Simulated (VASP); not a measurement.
# OsBrCl in VASP: single point with PBE

Aim: the single point of OsBrCl with PBE.

All numbers are computed with VASP 6.6.1; they aren't measurements. Logs are shortened: lines on timing, memory, paths and dates and some standing lists are left out, and cuts for length are marked.

## (1) The cell of the first run

The cell holds a slab with vacuum, 3 atoms: a = 3.541 Å, b = 3.541 Å, c = 30.361 Å, α = 90.00°, β = 90.00°, γ = 120.00°.

## (2) Single point, PBE

Input file INCAR:

```
SYSTEM = OsBrCl
PREC = Accurate
ENCUT = 420
EDIFF = 1E-6
ISMEAR = 0
SIGMA = 0.01
LREAL = .FALSE.
LASPH = .TRUE.
NELM = 120
ALGO = Normal
ISIF = 2
LWAVE = .FALSE.
LCHARG = .FALSE.
LDIPOL = .TRUE.
IDIPOL = 3
DIPOL = 0.5 0.5 0.296
GGA = PE
NBANDS = 22
GGA_COMPAT = .FALSE.
NELMDL = -8
```

Input file KPOINTS:

```
regular mesh
0
G
  12 12 1
  0 0 0
```

Input file POSCAR:

```
OsBrCl
1.0
    3.5406920211      0.0000000000      0.0000000000
   -1.7703460106      3.0663292372      0.0000000000
    0.0000000000      0.0000000000     30.3612913624
Os Cl Br
1 1 1
Direct
    0.3333333333      0.6666666667      0.2897904375
    0.6666666667      0.3333333333      0.3504258588
    0.6666666667      0.3333333333      0.2490739410
```

Potentials or basis: VASP PAW PBE potentials, release 64 (Os_sv_GW, Cl, Br).

The run is started by

```sh
$ cat potpaw_PBE.64/Os_sv_GW/POTCAR potpaw_PBE.64/Cl/POTCAR potpaw_PBE.64/Br/POTCAR > POTCAR
$ mpirun -np 1 vasp_std > vasp.out
```

OUTCAR:

```text
SYSTEM = OsBrCl
   PREC = Accurate
   ENCUT = 420
   EDIFF = 1E-6
   ISMEAR = 0
   LREAL = .FALSE.
   LASPH = .TRUE.
   NELM = 120
   ISIF = 2
   GGA = PE
   NELMDL = -8

 ion  position               nearest neighbor table
   1  0.333  0.667  0.290-   3 2.39   3 2.39   3 2.39   2 2.75   2 2.75   2 2.75
   2  0.667  0.333  0.350-   1 2.75   1 2.75   1 2.75
   3  0.667  0.333  0.249-   1 2.39   1 2.39   1 2.39

  LATTYP: Found a hexagonal cell.
 ALAT       =     3.5406920211
 C/A-ratio  =     8.5749596919

  Lattice vectors:

 A1 = (   3.5406920211,   0.0000000000,   0.0000000000)
 A2 = (  -1.7703460106,   3.0663292372,   0.0000000000)
 A3 = (   0.0000000000,   0.0000000000,  30.3612913624)

Analysis of symmetry for initial positions (statically):
=====================================================================
 Subroutine PRICEL returns:
 Original cell was already a primitive cell.

 Routine SETGRP: Setting up the symmetry group for a
 hexagonal supercell.

 Subroutine GETGRP returns: Found  6 space group operations
 (whereof  6 operations were pure point group operations)
 out of a pool of 24 trial point group operations.

The static configuration has the point symmetry C_3v.

Analysis of symmetry for dynamics (positions and initial velocities):
=====================================================================
 Subroutine PRICEL returns:
 Original cell was already a primitive cell.

 Routine SETGRP: Setting up the symmetry group for a
 hexagonal supercell.

 Subroutine GETGRP returns: Found  6 space group operations
 (whereof  6 operations were pure point group operations)
 out of a pool of 24 trial point group operations.

The dynamic configuration has the point symmetry C_3v.

 Subroutine INISYM returns: Found  6 space group operations
 (whereof  6 operations are pure point group operations),
 and found     1 'primitive' translations

----------------------------------------------------------------------------------------

                                     Primitive cell

  volume of cell :     329.6303

  direct lattice vectors                    reciprocal lattice vectors
     3.540692021  0.000000000  0.000000000     0.282430664  0.163061420  0.000000000
    -1.770346011  3.066329237  0.000000000     0.000000000  0.326122840  0.000000000
     0.000000000  0.000000000 30.361291362     0.000000000  0.000000000  0.032936675

  length of vectors
[... 82 lines left out ...]
   IBRION =     -1    ionic relax: 0-MD 1-quasi-New 2-CG
   NFREE  =      0    steps in history (QN), initial steepest desc. (CG)
   ISIF   =      2    stress and relaxation
   ISYM   =      2    0-nonsym 1-usesym 2-fastsym
   POTIM  = 0.5000    time-step for ionic-motion
   TEBEG  =    0.0;   TEEND  =   0.0 temperature during run
   PSTRESS=    0.0 pullay stress
   NELECT =      30.0000    total number of electrons
   NUPDOWN=      -1.0000    fix difference up-down
   EMIN   =  10.00;   EMAX   =-10.00  energy-range for DOS
   EFERMI =   0.00;   METHOD = LEGACY
   ISMEAR =     0;   SIGMA  =   0.01  broadening in eV -4-tet -1-fermi 0-gaus
   EFERMI_NEDOS =   21; number of points for ismear=-14 and -15
   IALGO  =     38    algorithm
   IMIX   =      4    mixing-type and parameters
     AMIX     =   0.40;   BMIX     =  1.00
     AMIX_MAG =   1.60;   BMIX_MAG =  1.00
  volume/ion in A,a.u.               =     109.88       741.49
  Fermi-wavevector in a.u.,A,eV,Ry     =   0.736387  1.391570  7.377977  0.542266
  Thomas-Fermi vector in A             =   1.829814
   LORBIT       =      0    0 simple, 1 ext, 2 COOP (PROOUT), +10 PAW based schemes
   GGA     = PE    functional components
   LHFCALC =     F    Hartree Fock is set to
   AEXX    =    0.0000 exact exchange contribution
   IVDW    =     0    specifies the selected vdW correction
   LEPSILON=     F    determine dielectric tensor
   LRPA    =     F    only Hartree local field effects (RPA)
 non-spin polarized calculation
 Gauss-broadening in eV      SIGMA  =   0.01
  energy-cutoff  :      420.00
  volume of cell :      329.63
 maximum number of plane-waves:      6492
 NGX is ok and might be reduce to    24
   NGX = 11   NGY = 11   NGZ =101

 number of electron      30.0000006 magnetization

 dipolmoment           0.000000      0.000000      0.168284 electrons x Angstroem

 Free energy of the ion-electron system (eV)
  ---------------------------------------------------
  ext. energy  EPLUGINS =         0.00000000
  ---------------------------------------------------
  free energy    TOTEN  =       -13.47993595 eV

  energy without entropy =      -13.47993595  energy(sigma->0) =      -13.47993595

 E-fermi :  -2.1773     XC(G=0):  -2.3517

 val. band max:       -2.4270277141   @ k =   0.3333   0.3333   0.0000
 cond. band min:      -2.0764148958   @ k =   0.5000   0.0000   0.0000
 fundamental gap:      0.3506128182
 Fermi energy:        -2.1772748298

 k-point     1 :       0.0000    0.0000    0.0000
  band No.  band energies     occupation
      1     -88.4391      2.00000
      2     -48.0770      2.00000
      3     -47.9018      2.00000
      4     -47.9018      2.00000
      5     -21.0719      2.00000
      6     -18.0724      2.00000
[... 464 lines left out ...]
     21       4.8419      0.00000
     22       5.4343      0.00000

------------------------ aborting loop because EDIFF is reached ----------------------------------------

 vacuum level on the upper side and lower side of the slab       (xc-potential included)         1.366        -1.383

  FORCE on cell =-STRESS in cart. coord.  units (eV):
  Direction    XX          YY          ZZ          XY          YZ          ZX
  --------------------------------------------------------------------------------------
  -------------------------------------------------------------------------------------
  Total        0.4873965      0.4873965      0.2710267     -0.0000000      0.0000000      0.0000000
  in kB        2.3690040      2.3690040      1.3173328     -0.0000000      0.0000000      0.0000000
  external PRESSURE =       2.0184469 kB  Pullay stress =       0.0000000 kB

 VOLUME and BASIS-vectors are now :
 -----------------------------------------------------------------------------
  energy-cutoff  :      420.00
  volume of cell :      329.63
      direct lattice vectors                 reciprocal lattice vectors
     3.540692021  0.000000000  0.000000000     0.282430664  0.163061420  0.000000000
    -1.770346011  3.066329237  0.000000000     0.000000000  0.326122840  0.000000000
     0.000000000  0.000000000 30.361291362     0.000000000  0.000000000  0.032936675

 POSITION                                       TOTAL-FORCE (eV/Angst)
 -----------------------------------------------------------------------------------
     -0.00000      2.04422      8.79841         0.000000      0.000000     -0.016841
      1.77035      1.02211     10.63938        -0.000000     -0.000000      0.151647
      1.77035      1.02211      7.56221        -0.000000     -0.000000     -0.134806
 -----------------------------------------------------------------------------------
    total drift:                                0.000000     -0.000000     -0.000269

  FREE ENERGIE OF THE ION-ELECTRON SYSTEM (eV)
  ---------------------------------------------------
  free  energy   TOTEN  =       -13.4799359472 eV

  energy  without entropy=      -13.4799359472  energy(sigma->0) =      -13.47993595

 vacuum level on the upper side and lower side of the slab         3.415         0.612
```

stdout:

```text
POSCAR found type information on POSCAR OsClBr
 POSCAR found :  3 types and       3 ions
 scaLAPACK will be used
 LDA part: xc-table for (Slater+PW92), standard interpolation
 POSCAR, INCAR and KPOINTS ok, starting setup
 FFT: planning ... GRIDC
 FFT: planning ... GRID_SOFT
 FFT: planning ... GRID
 WAVECAR not read
 entering main loop
```

It took 2.3 min on 1 thread of Intel Xeon Platinum 8259CL at 2.50GHz (Skylake/Cascade Lake), shared host; peak memory 0.41 GiB.

What came out:

- Free energy: -13.4799 eV
- Largest force: 0.152 eV/Å
- Band gap on the k mesh: 0.35 eV (least direct gap 0.82 eV)

Forces in eV/Å, atoms in the order of the input:
```
Os   0.000  0.000 -0.017
Cl   0.000  0.000  0.152
Br   0.000  0.000 -0.135
```

Caveat: spin-orbit coupling is left out, which moves the levels of the heavy elements.
